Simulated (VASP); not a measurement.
Write the native input for VASP 6.6.1 that does the following.

| Item | Value |
| --- | --- |
| Task | single point |
| Functional | PBE |
| Potentials or basis | VASP PAW PBE potentials, release 64 (Ba_sv, Zr_sv, O) |
| Cutoff | 600 eV |
| k mesh | 4 × 4 × 4, shifted |
| Occupations | fermi-dirac, width 0.0637 eV |
| Spin | no spin polarisation |
| Dipole correction | no |
| Further INCAR settings | ALGO = Normal; EDIFF = 1e-06; NBANDS = 28 |

The structure of BaZrO3 lies in POSCAR:

```
BaZrO3
1.0
    4.2783650000      0.0000000000      0.0000000000
    0.0000000000      4.2783650000      0.0000000000
    0.0000000000      0.0000000000      4.2783650000
Ba Zr O
1 1 3
Direct
    0.0000000000      0.0000000000      0.0000000000
    0.5000000000      0.5000000000      0.5000000000
    0.5000000000      0.5000000000      0.0000000000
    0.0000000000      0.5000000000      0.5000000000
    0.5000000000      0.0000000000      0.5000000000
```

The input as run:

INCAR

```
  PREC = Accurate
  ENCUT = 600
  EDIFF = 1E-6
  ISMEAR = -1
  SIGMA = 0.0637
  LREAL = False
  LASPH = True
  NELM = 120
  ALGO = Normal
  ISIF = 2
  LWAVE = False
  LCHARG = False
  GGA = PE
  NBANDS = 28
  GGA_COMPAT = False
```

KPOINTS

```
Automatic mesh
0
Gamma
  4 4 4
  0.5 0.5 0.5
```

Potentials or basis: VASP PAW PBE potentials, release 64 (Ba_sv, Zr_sv, O).

Launch:

```bash
$ cat potpaw_PBE.64/Ba_sv/POTCAR potpaw_PBE.64/Zr_sv/POTCAR potpaw_PBE.64/O/POTCAR > POTCAR
$ mpirun -np 1 vasp_std > vasp.out
```

It gave:

The pressure is -4.3 GPa and the band gap on the k mesh is 3.80 eV (least direct gap 4.24 eV).

Caveat: the cell stands under tension; spin-orbit coupling is left out, which moves the levels of the heavy elements; a shifted mesh leaves out Γ, where band edges can lie.

It took 11 s on 1 thread of Intel Xeon 8481C, on a shared host, peak memory 0.21 GiB.
